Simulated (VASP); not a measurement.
Wanted: the native input for a VASP 6.6.1 run.

```
Task                   : relaxation of cell and atoms
Functional             : PBE
Potentials or basis    : VASP PAW PBE potentials, release 64 (Li_sv, S)
Cutoff                 : 600 eV
k mesh                 : 8 × 8 × 10
Occupations            : gaussian, width 0.1 eV
Spin                   : no spin polarisation
Dipole correction      : no
Further INCAR settings : ALGO = Normal; EDIFF = 1e-06; IBRION = 2; EDIFFG = -0.01; NSW = 100; ISIF = 3
```

The structure of LiS4 lies in POSCAR:

```
LiS4
1.0
    4.9666331796      0.0000000000      0.0000000000
    0.0000000000      4.9666331796      0.0000000000
    0.0000000000      0.0000000000      4.0035093687
Li S
1 4
Direct
    0.0000000000      0.0000000000      0.0000000000
    0.2720294505      0.2720294505      0.5000000000
    0.7279705495      0.7279705495      0.5000000000
    0.7279705495      0.2720294505      0.5000000000
    0.2720294505      0.7279705495      0.5000000000
```

The cell was built from a structure type or drawn by symmetry, and may not be a known phase.

The input as run:

INCAR

```
SYSTEM = LiS4
PREC = Accurate ; ENCUT = 600
EDIFF = 1E-6 ; ISMEAR = 0
SIGMA = 0.1 ; LREAL = .False.
LASPH = .True. ; NELM = 100
ALGO = Normal ; ISIF = 3
LWAVE = .False. ; LCHARG = .False.
GGA = PE ; IBRION = 2
NSW = 100 ; EDIFFG = -0.01
```

KPOINTS

```
regular mesh
0
Gamma
  8 8 10
  0 0 0
```

Potentials or basis: VASP PAW PBE potentials, release 64 (Li_sv, S).

The run is started by

```bash
$ cat potpaw_PBE.64/Li_sv/POTCAR potpaw_PBE.64/S/POTCAR > POTCAR
$ mpirun -np 1 vasp_std > vasp.out
```

It gave:

- Relaxed volume: 19.52 Å³/atom
- Relaxed cell: a = 5.006 Å, b = 5.006 Å, c = 3.894 Å, α = 90.00°, β = 90.00°, γ = 90.00°
- Space group after relaxing (to 0.1 Å): P4/mmm (No. 123)
- Energy gained by relaxing: 6.9 meV/atom
- Ionic steps: 11
- Pressure after relaxing: 0.1 GPa
- Largest force after relaxing: 0.003 eV/Å
- Band gap on the k mesh: zero (an odd number of electrons rules out a gap without spin polarisation)

Caveat: the cutoff is under 1.25 times the usual one of these potentials, so pressure, stress and relaxed cells hold a basis-set (Pulay) error.

It took 5.5 min on 1 thread of Intel(R) Xeon(R) 6975P-C (Granite Rapids), with other jobs on the host, peak memory 0.32 GiB.
